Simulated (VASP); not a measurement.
Write the native input for VASP 6.6.1 that does the following.

- Task: single point
- Functional: PBE
- Potentials or basis: VASP PAW PBE potentials, release 64 (Cs_sv, Pb_d, Cl)
- Cutoff: 520 eV
- k mesh: 4 × 4 × 4
- Occupations: gaussian, width 0.01 eV
- Spin: no spin polarisation
- Dipole correction: no
- Further INCAR settings: ALGO = Normal; EDIFF = 1e-06; NBANDS = 30

The structure of CsPbCl3 lies in POSCAR:

```
CsPbCl3
1.0
    5.6161367655      0.0000000000      0.0000000000
    0.0000000000      5.6161367655      0.0000000000
    0.0000000000      0.0000000000      5.6161367655
Cs Pb Cl
1 1 3
Direct
    0.0000000000      0.0000000000      0.0000000000
    0.5000000000      0.5000000000      0.5000000000
    0.5000000000      0.5000000000      0.0000000000
    0.5000000000      0.0000000000      0.5000000000
    0.0000000000      0.5000000000      0.5000000000
```

One way to write it, as run:

INCAR

```
  PREC = Accurate
  ENCUT = 520
  EDIFF = 1E-6
  ISMEAR = 0
  SIGMA = 0.01
  LREAL = False
  LASPH = True
  NELM = 100
  ALGO = Normal
  ISIF = 2
  LWAVE = False
  LCHARG = False
  GGA = PE
  NBANDS = 30
```

KPOINTS

```
regular mesh
0
Gamma
  4 4 4
```

Potentials or basis: VASP PAW PBE potentials, release 64 (Cs_sv, Pb_d, Cl).

The run is started by

```console
$ cat potpaw_PBE.64/Cs_sv/POTCAR potpaw_PBE.64/Pb_d/POTCAR potpaw_PBE.64/Cl/POTCAR > POTCAR
$ mpirun -np 1 vasp_std > vasp.out
```

It gave:

```yaml
Pressure: 1.6 GPa
Band_gap_on_the_k_mesh: 1.96 eV
```

Caveat: spin-orbit coupling is left out, which moves the levels of the heavy elements.

It took 68 s on 1 thread of Intel(R) Xeon(R) Processor (Emerald Rapids), with other jobs on the host, peak memory 0.27 GiB.
